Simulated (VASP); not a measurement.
# BaSrTi2O6 (P4/mmm) in VASP: a series of runs, part 2 of 2

VASP 6.6.1. The steps go on from the part before.

### Step 3. Single point, PBEsol

This run uses another cell than the first one, of 12.38 Å³/atom.

Contents of INCAR:

```
PREC = Accurate ; ENCUT = 520
EDIFF = 1E-6 ; ISMEAR = 0
SIGMA = 0.1 ; LREAL = Auto
LASPH = T ; NELM = 80
ALGO = Normal ; ISIF = 2
LWAVE = F ; LCHARG = F
GGA = PS ; NBANDS = 96
```

Contents of KPOINTS:

```
regular mesh
0
Gamma
  4 4 4
```

Contents of POSCAR:

```
BaSrTi2O6
1.0
   -3.9556400000      3.9556400000      3.9556400000
    3.9556400000     -3.9556400000      3.9556400000
    3.9556400000      3.9556400000     -3.9556400000
Ba Sr Ti O
2 2 4 12
Direct
    0.5000000000      0.5000000000      0.5000000000
    0.0000000000      0.0000000000      0.5000000000
    0.0000000000      0.5000000000      0.0000000000
    0.5000000000      0.0000000000      0.0000000000
    0.0000000000      0.0000000000      0.0000000000
    0.5000000000      0.5000000000      0.0000000000
    0.5000000000      0.0000000000      0.5000000000
    0.0000000000      0.5000000000      0.5000000000
    0.0000000000      0.2500000000      0.2500000000
    0.5000000000      0.7500000000      0.2500000000
    0.5000000000      0.2500000000      0.7500000000
    0.0000000000      0.7500000000      0.7500000000
    0.2500000000      0.0000000000      0.2500000000
    0.7500000000      0.5000000000      0.2500000000
    0.7500000000      0.0000000000      0.7500000000
    0.2500000000      0.5000000000      0.7500000000
    0.2500000000      0.2500000000      0.0000000000
    0.7500000000      0.7500000000      0.0000000000
    0.7500000000      0.2500000000      0.5000000000
    0.2500000000      0.7500000000      0.5000000000
```

Potentials or basis: VASP PAW PBE potentials, release 64 (Ba_sv, Sr_sv, Ti_sv, O).

Command:

```
$ cat potpaw_PBE.64/Ba_sv/POTCAR potpaw_PBE.64/Sr_sv/POTCAR potpaw_PBE.64/Ti_sv/POTCAR potpaw_PBE.64/O/POTCAR > POTCAR
$ mpirun -np 1 vasp_std > vasp.out
```

OUTCAR:

```text
PREC = Accurate
   ENCUT = 520
   EDIFF = 1E-6
   ISMEAR = 0
   LREAL = Auto
   LASPH = T
   NELM = 80
   ISIF = 2
   GGA = PS

 ion  position               nearest neighbor table
   1  0.500  0.500  0.500-  10 2.80  11 2.80  14 2.80  16 2.80  18 2.80  19 2.80  20 2.80  17 2.80
                            15 2.80  12 2.80  13 2.80   9 2.80   5 3.43   6 3.43   6 3.43   7 3.43
   2  0.000  0.000  0.500-   9 2.80  12 2.80  13 2.80  15 2.80  17 2.80  19 2.80  20 2.80  18 2.80
                            11 2.80  16 2.80  14 2.80  10 2.80   5 3.43   5 3.43   6 3.43   8 3.43
   3  0.000  0.500  0.000-   9 2.80  12 2.80  14 2.80  16 2.80  17 2.80  18 2.80  20 2.80  19 2.80
                            10 2.80  13 2.80  15 2.80  11 2.80   5 3.43   8 3.43   6 3.43   5 3.43
   4  0.500  0.000  0.000-  10 2.80  11 2.80  13 2.80  15 2.80  17 2.80  18 2.80  19 2.80  20 2.80
                            14 2.80   9 2.80  16 2.80  12 2.80   5 3.43   7 3.43   6 3.43   6 3.43
   5  0.000  0.000  0.000-   9 1.98  12 1.98  13 1.98  15 1.98  17 1.98  18 1.98   3 3.43   4 3.43
                             1 3.43   2 3.43   2 3.43   3 3.43   4 3.43   1 3.43
   6  0.500  0.500  0.000-  10 1.98  11 1.98  14 1.98  16 1.98  17 1.98  18 1.98   3 3.43   4 3.43
                             1 3.43   2 3.43   1 3.43   4 3.43   3 3.43   2 3.43
   7  0.500  0.000  0.500-  10 1.98  11 1.98  13 1.98  15 1.98  19 1.98  20 1.98   3 3.43   4 3.43
                             1 3.43   2 3.43   4 3.43   1 3.43   2 3.43   3 3.43
   8  0.000  0.500  0.500-   9 1.98  12 1.98  14 1.98  16 1.98  19 1.98  20 1.98   3 3.43   4 3.43
                             1 3.43   2 3.43   3 3.43   2 3.43   1 3.43   4 3.43
   9  0.000  0.250  0.250-   5 1.98   8 1.98   2 2.80   3 2.80   1 2.80   4 2.80
  10  0.500  0.750  0.250-   6 1.98   7 1.98   1 2.80   4 2.80   2 2.80   3 2.80
  11  0.500  0.250  0.750-   6 1.98   7 1.98   1 2.80   4 2.80   3 2.80   2 2.80
  12  0.000  0.750  0.750-   5 1.98   8 1.98   2 2.80   3 2.80   4 2.80   1 2.80
  13  0.250  0.000  0.250-   5 1.98   7 1.98   2 2.80   4 2.80   1 2.80   3 2.80
  14  0.750  0.500  0.250-   6 1.98   8 1.98   1 2.80   3 2.80   2 2.80   4 2.80
  15  0.750  0.000  0.750-   5 1.98   7 1.98   2 2.80   4 2.80   3 2.80   1 2.80
  16  0.250  0.500  0.750-   6 1.98   8 1.98   1 2.80   3 2.80   4 2.80   2 2.80
  17  0.250  0.250  0.000-   5 1.98   6 1.98   4 2.80   1 2.80   3 2.80   2 2.80
  18  0.750  0.750  0.000-   5 1.98   6 1.98   4 2.80   2 2.80   3 2.80   1 2.80
  19  0.750  0.250  0.500-   7 1.98   8 1.98   3 2.80   1 2.80   2 2.80   4 2.80
  20  0.250  0.750  0.500-   7 1.98   8 1.98   4 2.80   1 2.80   2 2.80   3 2.80

  LATTYP: Found a body centered cubic cell.
 ALAT       =     7.9112800000

  Lattice vectors:

 A1 = (  -3.9556400000,   3.9556400000,   3.9556400000)
 A2 = (   3.9556400000,  -3.9556400000,   3.9556400000)
 A3 = (   3.9556400000,   3.9556400000,  -3.9556400000)

Analysis of symmetry for initial positions (statically):
=====================================================================
 Subroutine PRICEL returns following result:

  LATTYP: Found a simple tetragonal cell.
 ALAT       =     5.5941197359
 C/A-ratio  =     0.7071067812

  Lattice vectors:

 A1 = (   3.9556400000,  -3.9556400000,   0.0000000000)
 A2 = (   3.9556400000,   3.9556400000,   0.0000000000)
 A3 = (   0.0000000000,   0.0000000000,   3.9556400000)

   2 primitive cells build up your supercell.

 Routine SETGRP: Setting up the symmetry group for a
 body centered cubic supercell.

 Subroutine GETGRP returns: Found 16 space group operations
 (whereof  8 operations were pure point group operations)
 out of a pool of 48 trial point group operations.

The static configuration has the point symmetry D_2h.
 The point group associated with its full space group is D_4h.

Analysis of symmetry for dynamics (positions and initial velocities):
[... 116 lines left out ...]
   NGXF,Y,Z  is equivalent  to a cutoff of  26.21, 26.21, 26.21 a.u.
 SYSTEM =  unknown system
   PREC   = accura    normal or accurate (medium, high low for compatibility)
   ISTART =      0    job   : 0-new  1-cont  2-samecut
   ICHARG =      2    charge: 1-file 2-atom 10-const
   ISPIN  =      1    spin polarized calculation?
   LNONCOLLINEAR =      F non collinear calculations
   LSORBIT =      F    spin-orbit coupling
   LASPH  =      T    aspherical Exc in radial PAW
   ENCUT  =  520.0 eV  38.22 Ry    6.18 a.u.  12.74 12.74 12.74*2*pi/ulx,y,z
   NELM   =     80;   NELMIN=  2; NELMDL= -5     # of ELM steps
   EDIFF  = 0.1E-05   stopping-criterion for ELM
   LREAL  =      T    real-space projection
   EDIFFG = 0.1E-04   stopping-criterion for IOM
   NSW    =      0    number of steps for IOM
   IBRION =     -1    ionic relax: 0-MD 1-quasi-New 2-CG
   NFREE  =      0    steps in history (QN), initial steepest desc. (CG)
   ISIF   =      2    stress and relaxation
   ISYM   =      2    0-nonsym 1-usesym 2-fastsym
   POTIM  = 0.5000    time-step for ionic-motion
   TEBEG  =    0.0;   TEEND  =   0.0 temperature during run
   PSTRESS=    0.0 pullay stress
   NELECT =     160.0000    total number of electrons
   NUPDOWN=      -1.0000    fix difference up-down
   EMIN   =  10.00;   EMAX   =-10.00  energy-range for DOS
   EFERMI =   0.00;   METHOD = LEGACY
   ISMEAR =     0;   SIGMA  =   0.10  broadening in eV -4-tet -1-fermi 0-gaus
   EFERMI_NEDOS =   21; number of points for ismear=-14 and -15
   IALGO  =     38    algorithm
   IMIX   =      4    mixing-type and parameters
     AMIX     =   0.40;   BMIX     =  1.00
     AMIX_MAG =   1.60;   BMIX_MAG =  1.00
  volume/ion in A,a.u.               =      12.38        83.54
  Fermi-wavevector in a.u.,A,eV,Ry     =   1.415396  2.674711 27.257188  2.003347
  Thomas-Fermi vector in A             =   2.536839
   LORBIT       =      0    0 simple, 1 ext, 2 COOP (PROOUT), +10 PAW based schemes
   GGA     = PS    functional components
   LHFCALC =     F    Hartree Fock is set to
   AEXX    =    0.0000 exact exchange contribution
   IVDW    =     0    specifies the selected vdW correction
   LEPSILON=     F    determine dielectric tensor
   LRPA    =     F    only Hartree local field effects (RPA)
 non-spin polarized calculation
 Gauss-broadening in eV      SIGMA  =   0.10
  energy-cutoff  :      520.00
  volume of cell :      247.58
 maximum number of plane-waves:      6699
 NGX is ok and might be reduce to    54

 number of electron     159.9999980 magnetization

 Free energy of the ion-electron system (eV)
  ---------------------------------------------------
  ext. energy  EPLUGINS =         0.00000000
  ---------------------------------------------------
  free energy    TOTEN  =      -167.85359796 eV

  energy without entropy =     -167.85359796  energy(sigma->0) =     -167.85359796

 E-fermi :   4.2870     XC(G=0): -11.5205

 val. band max:        3.8406759333   @ k =   0.5000   0.5000   0.5000
 cond. band min:       5.5902517897   @ k =   0.0000   0.0000   0.0000
 fundamental gap:      1.7495758564
 Fermi energy:         4.2869649255

 k-point     1 :       0.0000    0.0000    0.0000
  band No.  band energies     occupation
      1     -52.4483      2.00000
      2     -52.4457      2.00000
      3     -52.4457      2.00000
      4     -52.4457      2.00000
      5     -28.8733      2.00000
      6     -28.8550      2.00000
[... 1224 lines left out ...]
     91       7.9760      0.00000
     92       7.9760      0.00000
 [bands above 92 left out]

------------------------ aborting loop because EDIFF is reached ----------------------------------------

  FORCE on cell =-STRESS in cart. coord.  units (eV):
  Direction    XX          YY          ZZ          XY          YZ          ZX
  --------------------------------------------------------------------------------------
  -------------------------------------------------------------------------------------
  Total       -2.9975568     -2.9975568     -3.0611824     -0.0000000      0.0000000      0.0000000
  in kB      -19.3984814    -19.3984814    -19.8102302     -0.0000000      0.0000000      0.0000000
  external PRESSURE =     -19.5357310 kB  Pullay stress =       0.0000000 kB

 VOLUME and BASIS-vectors are now :
 -----------------------------------------------------------------------------
  energy-cutoff  :      520.00
  volume of cell :      247.58
      direct lattice vectors                 reciprocal lattice vectors
    -3.955640000  3.955640000  3.955640000     0.000000000  0.126401796  0.126401796
     3.955640000 -3.955640000  3.955640000     0.126401796  0.000000000  0.126401796
     3.955640000  3.955640000 -3.955640000     0.126401796  0.126401796  0.000000000

 POSITION                                       TOTAL-FORCE (eV/Angst)
 -----------------------------------------------------------------------------------
      1.97782      1.97782      1.97782         0.000000     -0.000000     -0.000000
      1.97782      1.97782     -1.97782         0.000000     -0.000000     -0.000000
      1.97782     -1.97782      1.97782         0.000000     -0.000000     -0.000000
     -1.97782      1.97782      1.97782         0.000000     -0.000000     -0.000000
      0.00000      0.00000      0.00000         0.000000     -0.000000      0.000000
      0.00000      0.00000      3.95564         0.000000     -0.000000      0.000000
[... 12 lines left out ...]
     -0.00000      3.95564      1.97782         0.000000     -0.000000      0.000000
      3.95564     -0.00000      1.97782         0.000000     -0.000000      0.000000
 -----------------------------------------------------------------------------------
    total drift:                                0.000000      0.000000     -0.000000

  FREE ENERGIE OF THE ION-ELECTRON SYSTEM (eV)
  ---------------------------------------------------
  free  energy   TOTEN  =      -167.8535979612 eV

  energy  without entropy=     -167.8535979612  energy(sigma->0) =     -167.85359796
```

Wall time 17 min (1 thread of Intel Xeon Platinum 8488C (Sapphire Rapids), shared host); peak memory 0.5 GiB.

Results:

```
Free energy            : -167.8536 eV
Pressure               : -2.0 GPa
Largest force          : 0.380 eV/Å
Band gap on the k mesh : 1.75 eV
```

Forces in eV/Å, atoms in the order of the input:
```
Ba   0.000  0.000  0.000
Ba   0.000  0.000  0.000
Sr   0.000  0.000  0.000
Sr   0.000  0.000  0.000
Ti   0.000  0.000  0.000
Ti   0.000  0.000  0.000
Ti   0.000  0.000  0.000
Ti   0.000  0.000  0.000
O    0.000 -0.380  0.000
O    0.000 -0.380  0.000
O    0.000  0.380  0.000
O    0.000  0.380  0.000
O   -0.380  0.000  0.000
O   -0.380  0.000  0.000
O    0.380  0.000  0.000
O    0.380  0.000  0.000
O    0.000  0.000  0.000
O    0.000  0.000  0.000
O    0.000  0.000  0.000
O    0.000  0.000  0.000
```

Caveat: the PAW data sets were made with another functional, which shifts forces and pressure a little; spin-orbit coupling is left out, which moves the levels of the heavy elements.
